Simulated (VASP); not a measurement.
# Sc3Al (P4/mmm) in VASP: single point with PBE

Aim: the single point of Sc3Al with PBE.

Program: VASP 6.6.1. These are calculated values, not measurements. Logs are shortened: lines on timing, memory, paths and dates and some standing lists are left out, and cuts for length are marked.

## Step 1: The cell of the first run

It takes space group P4/mmm (No. 123, tetragonal). The conventional cell has a = 3.543 Å, b = 3.543 Å, c = 6.808 Å, α = 90.00°, β = 90.00°, γ = 90.00°. Within 3.9 Å of Sc (site symmetry 4mm) lie 4 Al at 2.91 Å and 10 Sc at 2.96 to 3.85 Å. Within 4.2 Å of Sc (site symmetry 4/mmm) lie 12 Sc at 3.16 to 3.54 Å and 2 Al at 3.40 Å. Al (site symmetry 4/mmm) has 10 Sc at 2.91 to 3.40 Å and 4 Al at 3.54 Å within 3.8 Å.

The cell was generated, and may not be a known phase.

## Step 2: Single point, PBE

INCAR

```
SYSTEM = Sc3Al
PREC = Accurate ; ENCUT = 520
EDIFF = 1E-6 ; ISMEAR = 0
SIGMA = 0.1 ; LREAL = .FALSE.
LASPH = .TRUE. ; NELM = 60
ALGO = Fast ; ISIF = 2
LWAVE = .FALSE. ; LCHARG = .FALSE.
GGA = PE ; NBANDS = 26
```

KPOINTS

```
regular mesh
0
G
  6 6 4
  0 0 0
```

POSCAR

```
Sc3Al
1.0
    3.5431641500      0.0000000000      0.0000000000
    0.0000000000      3.5431641500      0.0000000000
    0.0000000000      0.0000000000      6.8083845100
Sc Al
3 1
Direct
    0.5000000000      0.5000000000      0.7176023100
    0.5000000000      0.5000000000      0.2823976900
    0.0000000000      0.0000000000      0.0000000000
    0.0000000000      0.0000000000      0.5000000000
```

Potentials or basis: VASP PAW PBE potentials, release 64 (Sc_sv, Al).

Command:

```bash
$ cat potpaw_PBE.64/Sc_sv/POTCAR potpaw_PBE.64/Al/POTCAR > POTCAR
$ mpirun -np 1 vasp_std > vasp.out
```

OUTCAR:

```text
SYSTEM = Sc3Al
   PREC = Accurate
   ENCUT = 520
   EDIFF = 1E-6
   ISMEAR = 0
   LREAL = .FALSE.
   LASPH = .TRUE.
   NELM = 60
   ISIF = 2
   GGA = PE

 ion  position               nearest neighbor table
   1  0.500  0.500  0.718-   4 2.91   4 2.91   4 2.91   4 2.91   2 2.96   3 3.16   3 3.16   3 3.16
                             3 3.16
   2  0.500  0.500  0.282-   4 2.91   4 2.91   4 2.91   4 2.91   1 2.96   3 3.16   3 3.16   3 3.16
                             3 3.16
   3  0.000  0.000  0.000-   1 3.16   2 3.16   1 3.16   2 3.16   1 3.16   2 3.16   1 3.16   2 3.16

   4  0.000  0.000  0.500-   1 2.91   2 2.91   1 2.91   2 2.91   1 2.91   2 2.91   1 2.91   2 2.91

  LATTYP: Found a simple tetragonal cell.
 ALAT       =     3.5431641500
 C/A-ratio  =     1.9215549215

  Lattice vectors:

 A1 = (   3.5431641500,   0.0000000000,   0.0000000000)
 A2 = (   0.0000000000,   3.5431641500,   0.0000000000)
 A3 = (   0.0000000000,   0.0000000000,   6.8083845100)

Analysis of symmetry for initial positions (statically):
=====================================================================
 Subroutine PRICEL returns:
 Original cell was already a primitive cell.

 Routine SETGRP: Setting up the symmetry group for a
 simple tetragonal supercell.

 Subroutine GETGRP returns: Found 16 space group operations
 (whereof 16 operations were pure point group operations)
 out of a pool of 16 trial point group operations.

The static configuration has the point symmetry D_4h.

Analysis of symmetry for dynamics (positions and initial velocities):
=====================================================================
 Subroutine PRICEL returns:
 Original cell was already a primitive cell.

 Routine SETGRP: Setting up the symmetry group for a
 simple tetragonal supercell.

 Subroutine GETGRP returns: Found 16 space group operations
 (whereof 16 operations were pure point group operations)
 out of a pool of 16 trial point group operations.

The dynamic configuration has the point symmetry D_4h.

 Subroutine INISYM returns: Found 16 space group operations
 (whereof 16 operations are pure point group operations),
 and found     1 'primitive' translations

----------------------------------------------------------------------------------------

                                     Primitive cell

  volume of cell :      85.4725

  direct lattice vectors                    reciprocal lattice vectors
     3.543164150  0.000000000  0.000000000     0.282233607  0.000000000  0.000000000
[... 91 lines left out ...]
   LREAL  =      F    real-space projection
   EDIFFG = 0.1E-04   stopping-criterion for IOM
   NSW    =      0    number of steps for IOM
   IBRION =     -1    ionic relax: 0-MD 1-quasi-New 2-CG
   NFREE  =      0    steps in history (QN), initial steepest desc. (CG)
   ISIF   =      2    stress and relaxation
   ISYM   =      2    0-nonsym 1-usesym 2-fastsym
   POTIM  = 0.5000    time-step for ionic-motion
   TEBEG  =    0.0;   TEEND  =   0.0 temperature during run
   PSTRESS=    0.0 pullay stress
   NELECT =      36.0000    total number of electrons
   NUPDOWN=      -1.0000    fix difference up-down
   EMIN   =  10.00;   EMAX   =-10.00  energy-range for DOS
   EFERMI =   0.00;   METHOD = LEGACY
   ISMEAR =     0;   SIGMA  =   0.10  broadening in eV -4-tet -1-fermi 0-gaus
   EFERMI_NEDOS =   21; number of points for ismear=-14 and -15
   IALGO  =     68    algorithm
   IMIX   =      4    mixing-type and parameters
     AMIX     =   0.40;   BMIX     =  1.00
     AMIX_MAG =   1.60;   BMIX_MAG =  1.00
  volume/ion in A,a.u.               =      21.37       144.20
  Fermi-wavevector in a.u.,A,eV,Ry     =   1.227157  2.318990 20.489208  1.505914
  Thomas-Fermi vector in A             =   2.362131
   LORBIT       =      0    0 simple, 1 ext, 2 COOP (PROOUT), +10 PAW based schemes
   GGA     = PE    functional components
   LHFCALC =     F    Hartree Fock is set to
   AEXX    =    0.0000 exact exchange contribution
   IVDW    =     0    specifies the selected vdW correction
   LEPSILON=     F    determine dielectric tensor
   LRPA    =     F    only Hartree local field effects (RPA)
 non-spin polarized calculation
 RMM-DIIS sequential band-by-band and
 Gauss-broadening in eV      SIGMA  =   0.10
  energy-cutoff  :      520.00
  volume of cell :       85.47
 maximum number of plane-waves:      2322
 NGX is ok and might be reduce to    28
   NGX = 13   NGY = 13   NGZ = 25

 number of electron      36.0000009 magnetization

 Free energy of the ion-electron system (eV)
  ---------------------------------------------------
  ext. energy  EPLUGINS =         0.00000000
  ---------------------------------------------------
  free energy    TOTEN  =       -23.00975206 eV

  energy without entropy =      -22.96442971  energy(sigma->0) =      -22.98709088

 E-fermi :   4.7717     XC(G=0): -10.1661

 val. band max:        4.7662785965   @ k =   0.3333   0.3333   0.0000
 cond. band min:       4.7857647890   @ k =   0.3333   0.3333   0.2500
 fundamental gap:      0.0194861925
 Fermi energy:         4.7716738791

 k-point     1 :       0.0000    0.0000    0.0000
  band No.  band energies     occupation
      1     -44.6155      2.00000
      2     -44.4939      2.00000
      3     -44.4764      2.00000
      4     -23.3385      2.00000
      5     -23.3078      2.00000
      6     -23.2486      2.00000
[... 685 lines left out ...]
     25       6.5515      0.00000
     26       7.4040      0.00000

 [... further k-points ...]

------------------------ aborting loop because EDIFF is reached ----------------------------------------

  FORCE on cell =-STRESS in cart. coord.  units (eV):
  Direction    XX          YY          ZZ          XY          YZ          ZX
  --------------------------------------------------------------------------------------
  -------------------------------------------------------------------------------------
  Total        0.8610244      0.8610244      3.0831553      0.0000000     -0.0000000      0.0000000
  in kB       16.1398468     16.1398468     57.7935495      0.0000000     -0.0000000      0.0000000
  external PRESSURE =      30.0244144 kB  Pullay stress =       0.0000000 kB

 VOLUME and BASIS-vectors are now :
 -----------------------------------------------------------------------------
  energy-cutoff  :      520.00
  volume of cell :       85.47
      direct lattice vectors                 reciprocal lattice vectors
     3.543164150  0.000000000  0.000000000     0.282233607  0.000000000  0.000000000
     0.000000000  3.543164150  0.000000000     0.000000000  0.282233607  0.000000000
     0.000000000  0.000000000  6.808384510     0.000000000  0.000000000  0.146877721

 POSITION                                       TOTAL-FORCE (eV/Angst)
 -----------------------------------------------------------------------------------
      1.77158      1.77158      4.88571        -0.000000     -0.000000      0.529750
      1.77158      1.77158      1.92267         0.000000      0.000000     -0.529750
      0.00000      0.00000      0.00000        -0.000000      0.000000      0.000000
      0.00000      0.00000      3.40419        -0.000000      0.000000      0.000000
 -----------------------------------------------------------------------------------
    total drift:                                0.000000      0.000000     -0.000000

  FREE ENERGIE OF THE ION-ELECTRON SYSTEM (eV)
  ---------------------------------------------------
  free  energy   TOTEN  =       -23.0097520553 eV

  energy  without entropy=      -22.9644297129  energy(sigma->0) =      -22.98709088
```

stdout:

```text
POSCAR found type information on POSCAR ScAl
 POSCAR found :  2 types and       4 ions
 scaLAPACK will be used
 LDA part: xc-table for (Slater+PW92), standard interpolation
 POSCAR, INCAR and KPOINTS ok, starting setup
 FFT: planning ... GRIDC
 FFT: planning ... GRID_SOFT
 FFT: planning ... GRID
 WAVECAR not read
 entering main loop
```

Wall time 3.2 min (1 thread of Intel Xeon 8259CL, shared host); peak memory 0.22 GiB.

Results:

- Free energy: -23.0098 eV
- Pressure: 3.0 GPa
- Largest force: 0.530 eV/Å
- Band gap on the k mesh: zero (bands 18 and 19 overlap by 0.83 eV)

Forces in eV/Å, atoms in the order of the input:
```
Sc   0.000  0.000  0.530
Sc   0.000  0.000 -0.530
Sc   0.000  0.000  0.000
Al   0.000  0.000  0.000
```

Levels at points of the mesh, in eV from the Fermi level:
```tsv
k point	band 16	band 17	band 18	band 19	band 20	band 21
(0.00, 0.00, 0.00)	-0.93	-0.61	0.74	0.90	0.90	1.50
(0.50, 0.00, 0.00)	-1.23	-0.56	-0.06	0.66	0.73	0.94
(0.50, 0.50, 0.00)	-1.49	-1.24	-0.05	-0.05	0.35	0.35
(0.00, 0.00, 0.50)	-0.57	-0.19	-0.14	0.91	0.91	2.08
(0.50, 0.00, 0.50)	-1.48	-0.18	0.20	0.44	0.63	0.86
(0.50, 0.50, 0.50)	-1.93	-0.96	-0.09	-0.09	0.35	0.35
```

Caveat: the cell stands under pressure.
